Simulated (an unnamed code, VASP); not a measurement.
Ta2N: VASP beside the unnamed code

```
Ta N
1.0
     5.33787    0.00000    0.00000
    -2.66893    4.62273    0.00000
     0.00000    0.00000    4.68611
Ta N
6 3
Direct
  0.63107 0.63107 0.75260
  0.00000 0.36893 0.75260
  0.36893 0.00000 0.75260
  0.36893 0.36893 0.24740
  0.00000 0.63107 0.24740
  0.63107 0.00000 0.24740
  0.66667 0.33333 0.50000
  0.33333 0.66667 0.50000
  0.00000 0.00000 0.00000
```

Alike in both runs: task single point; functional LDA; k mesh 9 × 9 × 8; occupations gaussian, width 0.15 eV; no spin polarisation.

|  | VASP | unnamed code |
| --- | --- | --- |
| version | VASP 6.6.1 | unnamed code |
| potentials or method | VASP PAW LDA potentials, release 64 (Ta_pv, N), cutoff 520 eV | scalar-relativistic, plane waves, PAW |
| valence electrons in the cell | 81 | 93 |

|  | VASP | unnamed code | unnamed code less VASP |
| --- | --- | --- | --- |
| gap on the k mesh at the Fermi level (eV) | none | none | - |
| pressure (GPa) | 12.6 | 10.9 | -1.67 |
| traceless stress, the component that is largest in VASP (GPa) | 11.83 | 11.83 | -0.004 |
| rms of the force components (eV/Å) | 2.303 | 2.281 | -0.0221 |

LDA's correlation is that of Perdew and Zunger in VASP and of Perdew and Wang (1992) in the unnamed code. Atom by atom the forces differ by 0.025 eV/Å (rms over components). A gap of «none» marks a metal or a gap that the smearing closes. VASP's potentials hold 81 valence electrons a cell and the unnamed code's 93, so a difference there can come from the potentials and not from the codes.

Neither program's run includes spin-orbit coupling.

Run times:

- unnamed code: 8.3 s of wall time on 4 threads of an AMD EPYC 7R43 (Zen 3), started by `dft run input.yaml --threads 4 --pin off --max-ram 8192MiB --backend cpu --events-out ev --progress --plain --runs-dir out`.

Each time is that of a single run on a shared host, so it is rough. A run may also have computed things that aren't shown. The unnamed code was a development build.
